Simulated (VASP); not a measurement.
Input of a VASP 6.6.1 run:

File INCAR:

```
PREC = Accurate ; ENCUT = 520
EDIFF = 1E-6 ; ISMEAR = -1
SIGMA = 0.01 ; LREAL = F
LASPH = T ; NELM = 120
ALGO = Normal ; ISIF = 2
LWAVE = F ; LCHARG = F
GGA = PE ; NELECT = 178.0
NBANDS = 108 ; GGA_COMPAT = F
```

KPOINTS

```
Automatic mesh
0
Gamma
  1 1 1
  0.25 0.25 0.25
```

POSCAR

```
Hf8AlO16
1.0
    0.0000000000      5.0697034800      5.1017273300
    5.2943205200      0.0000000000      5.1017273300
    5.2943205200      5.0697034800      0.0000000000
Hf O Al
8 16 1
Direct
    0.2462293394      0.0139045160      0.0137379358
    0.7474475844      0.5029103017      0.5485660830
    0.2984686611      0.4506348783      0.9670643282
    0.7743180015      0.9481113702      0.4934985533
    0.2263690960      0.0265230946      0.4969722226
    0.7303573945      0.5124593203      0.0341760768
    0.2423156707      0.4884762275      0.4846376934
    0.7362625522      1.0193204927      0.9403668668
    0.0490326117      0.3237101629      0.0432489195
    0.5304459086      0.8233508652      0.5498740789
    0.4163886462      0.4652078620      0.6518714643
    0.9047126315      1.0095937138      0.1186377519
    0.1098082462      0.3845321677      0.3371324889
    0.6002233924      0.8848236338      0.8532910053
    0.3135348929      0.6589059451      0.1152613885
    0.8564226268      0.1438007623      0.6031084936
    0.1342368526      0.8583073726      0.4039885112
    0.6337343441      0.3583249474      0.9039344823
    0.4060335927      0.0877918975      0.1404500450
    0.9026646933      0.5632301921      0.6981802145
    0.2192646619      0.1578313441      0.7014832710
    0.7413038128      0.6707226508      0.2048278533
    0.0697090403      0.7708023635      0.8791647979
    0.5797884998      0.2874824682      0.3358536119
    1.0004145504      0.7135884597      0.1882141384
```

Potentials or basis: VASP PAW PBE potentials, release 64 (Hf_pv, O, Al).

Launch:

```bash
$ cat potpaw_PBE.64/Hf_pv/POTCAR potpaw_PBE.64/O/POTCAR potpaw_PBE.64/Al/POTCAR > POTCAR
$ mpirun -np 1 vasp_std > vasp.out
```

(1) Estimate the largest force.

Results:

(1) 0.226 eV/Å.

Caveat: the cell carries a net charge on a neutralising background, which shifts energy and pressure.

The PBE single point behind this (25 atoms in its input) took 4.7 min on one MPI rank of Intel Xeon 8481C. The host was shared with other jobs.
